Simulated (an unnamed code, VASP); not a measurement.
# TiTe2: VASP beside the unnamed code

```
Ti Te
1.0
     3.96585    0.00000    0.00000
    -1.98293    3.43453    0.00000
     0.00000    0.00000    6.82290
Ti Te
1 2
Direct
  0.00000 0.00000 0.00000
  0.66667 0.33333 0.26280
  0.33333 0.66667 0.73720
```

Change from the starting cell: strain +0.050 along x and y, +0.050 along z, atoms carried along.

Alike in both runs: task single point; functional PBE; k mesh 12 × 12 × 8; occupations gaussian, width 0.15 eV; no spin polarisation.

|  | VASP | unnamed code |
| --- | --- | --- |
| version | VASP 6.6.1 | unnamed code |
| potentials or method | VASP PAW PBE potentials, release 64 (Ti_sv, Te) | scalar-relativistic, plane waves, PAW |
| plane-wave cutoff (eV) | 520 | 420 |
| valence electrons in the cell | 24 | 44 |

```csv
,VASP,unnamed code,unnamed code less VASP
gap on the k mesh at the Fermi level (eV),none,none,-
pressure (GPa),-6.1,-6.1,-0.01
rms of the force components (eV/Å),0.468,0.473,+0.0050
```

Atom by atom the forces differ by 0.005 eV/Å (rms over components). A gap of «none» marks a metal or a gap that the smearing closes. VASP's potentials hold 24 valence electrons a cell and the unnamed code's 44, so a difference there can come from the potentials and not from the codes.

Neither program's run includes spin-orbit coupling.

How long it took:

- unnamed code: 12 s of wall time on 1 thread of an Arm Neoverse V2, started by `dft run input.yaml --threads 1 --pin off --max-ram 2560MiB --backend cpu --events-out ev --progress --plain --runs-dir out`.

Each run was timed once on a host shared with other jobs, which can slow it. A run may also have computed things that aren't shown. The unnamed code was a development build.
